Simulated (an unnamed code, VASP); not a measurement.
# One calculation of Si7C, two programs

INCAR

```
SYSTEM = Si7C
  PREC = Accurate
  ENCUT = 600
  EDIFF = 1E-6
  ISMEAR = 0
  SIGMA = 0.1
  LREAL = .False.
  LASPH = .True.
  NELM = 120
  ALGO = Normal
  ISIF = 2
  LWAVE = .False.
  LCHARG = .False.
  GGA = PS
  NBANDS = 26
  GGA_COMPAT = .False.
```

File KPOINTS:

```
Automatic mesh
0
Gamma
  6 6 4
  0 0 0
```

The input POSCAR:

```
Si7C
1.0
    0.0000000000     -2.5990000000     -2.5990000000
    2.5990000000      5.1980000000     -2.5990000000
    5.1980000000     -2.5990000000      2.5990000000
C Si
1 7
Direct
    0.7500000000      0.5000000000      0.2500000000
    0.5000000000      0.0000000000      0.5000000000
    0.2500000000      0.5000000000      0.7500000000
    0.0000000000      0.0000000000      0.0000000000
    0.8125000000      0.6250000000      0.9375000000
    0.5625000000      0.1250000000      0.1875000000
    0.3125000000      0.6250000000      0.4375000000
    0.0625000000      0.1250000000      0.6875000000
```

Input for the unnamed code:

```yaml
crystal:
  lattice:
    - [0.0, -2.599, -2.599]
    - [2.599, 5.198, -2.599]
    - [5.198, -2.599, 2.599]
  atoms:
    - { symbol: C, position: [0.75, 0.5, 0.25] }
    - { symbol: Si, position: [0.5, 0.0, 0.5] }
    - { symbol: Si, position: [0.25, 0.5, 0.75] }
    - { symbol: Si, position: [0.0, 0.0, 0.0] }
    - { symbol: Si, position: [0.8125, 0.625, 0.9375] }
    - { symbol: Si, position: [0.5625, 0.125, 0.1875] }
    - { symbol: Si, position: [0.3125, 0.625, 0.4375] }
    - { symbol: Si, position: [0.0625, 0.125, 0.6875] }
basis:
  ecutwfc: 420
kpoints:
  mp_grid: { grid: [6, 6, 4] }
hamiltonian:
  xc: pbesol
  pseudopotentials: { kind: paw, paw: { folder: soft_1 } }
scf:
  occupations: { method: gaussian, width: 0.1 }
output:
  forces: true
  stress: true
  eigenvalues: true
```

Alike in both runs: task single point; functional PBEsol; k mesh 6 × 6 × 4; occupations gaussian, width 0.1 eV; no spin polarisation.

```csv
,VASP,unnamed code
version,VASP 6.6.1,unnamed code
potentials or method,"VASP PAW PBE potentials, release 64 (C, Si)","scalar-relativistic, plane waves, PAW"
plane-wave cutoff (eV),600,420
valence electrons in the cell,32,32
```

```csv
,VASP,unnamed code,unnamed code less VASP
gap on the k mesh at the Fermi level (eV),0.04,0.05,+0.007
least direct gap on the mesh (eV),0.69,0.70,+0.009
pressure (GPa),3.0,2.9,-0.13
"traceless stress, the component that is largest in VASP (GPa)",-0.40,-0.40,0.000
rms of the force components (eV/Å),1.273,1.271,-0.0020
```

VASP's potentials were made for PBE, not for PBEsol, and the unnamed code warns of the same on its side. Atom by atom the forces differ by 0.002 eV/Å (rms over components).

How long it took:

- unnamed code: 3.3 s of wall time on 4 threads of an Intel Xeon Platinum 8488C (Sapphire Rapids), started by `dft run input.yaml --threads 4 --pin off --max-ram 12288MiB --backend cpu --events-out ev --progress --plain --runs-dir out`.

Each time is that of a single run on a host shared with other jobs, which can slow it. A time includes anything else that the run computed. The unnamed code was a development build. These times show the scale of the cost.
